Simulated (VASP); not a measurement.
A run of VASP 6.6.1 is set up as follows.

The input INCAR:

```
SYSTEM = YRh2
PREC = Accurate
ENCUT = 500
EDIFF = 1E-6
ISMEAR = -1
SIGMA = 0.05
LREAL = .FALSE.
LASPH = .TRUE.
NELM = 120
ALGO = Normal
ISIF = 2
LWAVE = .FALSE.
LCHARG = .FALSE.
GGA = CA
NBANDS = 50
GGA_COMPAT = .FALSE.
```

Contents of KPOINTS:

```
Automatic mesh
0
G
  8 8 8
  0 0 0
```

The input POSCAR:

```
YRh2
1.0
    0.0000000000      3.6908718891      3.6908718891
    3.6908718891      0.0000000000      3.6908718891
    3.6908718891      3.6908718891      0.0000000000
Y Rh
2 4
Direct
    0.0000000000      0.0000000000      0.0000000000
    0.2500000000      0.2500000000      0.2500000000
    0.6250000000      0.6250000000      0.6250000000
    0.1250000000      0.6250000000      0.6250000000
    0.6250000000      0.6250000000      0.1250000000
    0.6250000000      0.1250000000      0.6250000000
```

Potentials or basis: VASP PAW LDA potentials, release 64 (Y_sv, Rh_pv).

Launch:

```sh
$ cat potpaw_LDA.64/Y_sv/POTCAR potpaw_LDA.64/Rh_pv/POTCAR > POTCAR
$ mpirun -np 1 vasp_std > vasp.out
```

(1) Predict the pressure.

(2) Predict the band gap on the k mesh.

## Answers

(1) 0.4 GPa.

(2) zero (bands 41 and 42 overlap by 1.13 eV).

Time and hardware: a run of the LDA single point behind this (6 atoms in its input) took 2.7 min (wall time) on one MPI rank of Intel Xeon Platinum 8488C (Sapphire Rapids). The host was shared with other jobs.
